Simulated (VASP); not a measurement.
Input of a VASP 6.6.1 run:

Contents of INCAR:

```
SYSTEM = Ag
PREC = Accurate
ENCUT = 520
EDIFF = 1E-6
ISMEAR = 0
SIGMA = 0.1
LREAL = Auto
LASPH = .TRUE.
NELM = 80
ALGO = Normal
ISIF = 2
LWAVE = .FALSE.
LCHARG = .FALSE.
GGA = PE
IBRION = 2
NSW = 80
EDIFFG = -0.02
KPAR = 2
```

Contents of KPOINTS:

```
Automatic mesh
0
G
  3 3 1
  0 0 0
```

Contents of POSCAR:

```
Ag
1.0
    8.8034794258      0.0000000000      0.0000000000
    0.0000000000      8.8034794258      0.0000000000
    0.0000000000      0.0000000000     16.1500000000
Ag
28
Selective dynamics
Direct
    0.0000000000      0.0000000000      0.3715170300  F F F
    0.3333333300      0.0000000000      0.3715170300  F F F
    0.6666666700      0.0000000000      0.3715170300  F F F
    0.0000000000      0.3333333300      0.3715170300  F F F
    0.3333333300      0.3333333300      0.3715170300  F F F
    0.6666666700      0.3333333300      0.3715170300  F F F
    0.0000000000      0.6666666700      0.3715170300  F F F
    0.3333333300      0.6666666700      0.3715170300  F F F
    0.6666666700      0.6666666700      0.3715170300  F F F
    0.1666666700      0.1666666700      0.5000000000  T T T
    0.5000000000      0.1666666700      0.5000000000  T T T
    0.8333333300      0.1666666700      0.5000000000  T T T
    0.1666666700      0.5000000000      0.5000000000  T T T
    0.5000000000      0.5000000000      0.5000000000  T T T
    0.8333333300      0.5000000000      0.5000000000  T T T
    0.1666666700      0.8333333300      0.5000000000  T T T
    0.5000000000      0.8333333300      0.5000000000  T T T
    0.8333333300      0.8333333300      0.5000000000  T T T
    0.0000000000      0.0000000000      0.6284829700  T T T
    0.3333333300      0.0000000000      0.6284829700  T T T
    0.6666666700      0.0000000000      0.6284829700  T T T
    0.0000000000      0.3333333300      0.6284829700  T T T
    0.3333333300      0.3333333300      0.6284829700  T T T
    0.6666666700      0.3333333300      0.6284829700  T T T
    0.0000000000      0.6666666700      0.6284829700  T T T
    0.3333333300      0.6666666700      0.6284829700  T T T
    0.6666666700      0.6666666700      0.6284829700  T T T
    0.1689385000      0.1678025800      0.7441176500  T T T
```

Potentials or basis: VASP PAW PBE potentials, release 64 (Ag).

The run is started by

```bash
$ cat potpaw_PBE.64/Ag/POTCAR > POTCAR
$ mpirun -np 8 vasp_std > vasp.out
```

Task: What does it give for the band gap on the k mesh?

Result: Zero (bands 154 and 155 overlap by 1.09 eV).

Task: Estimate the energy gained by relaxing.

Result: 2.7 meV/atom.

Step by step:
```tsv
step	energy change (eV)	largest force on free atoms (eV/Å)	pressure (GPa)
1	0.0000	0.1984	-1.17
2	-0.0134	0.1791	-1.15
3	-0.0341	0.1901	-1.09
4	-0.0354	0.2272	-1.07
5	-0.0482	0.1570	-1.01
6	-0.0641	0.0972	-0.87
7	-0.0654	0.1133	-0.82
8	-0.0715	0.0497	-0.78
9	-0.0734	0.0265	-0.74
10	-0.0736	0.0274	-0.73
11	-0.0745	0.0179	-0.72
```

Caveat: there is no dipole correction, which matters where the two faces differ.

Cost: the PBE relaxation behind this (28 atoms in its input) needed 27 min on 8 MPI ranks of Intel Xeon 6975P-C (Granite Rapids). The host was shared, so the time is rough.
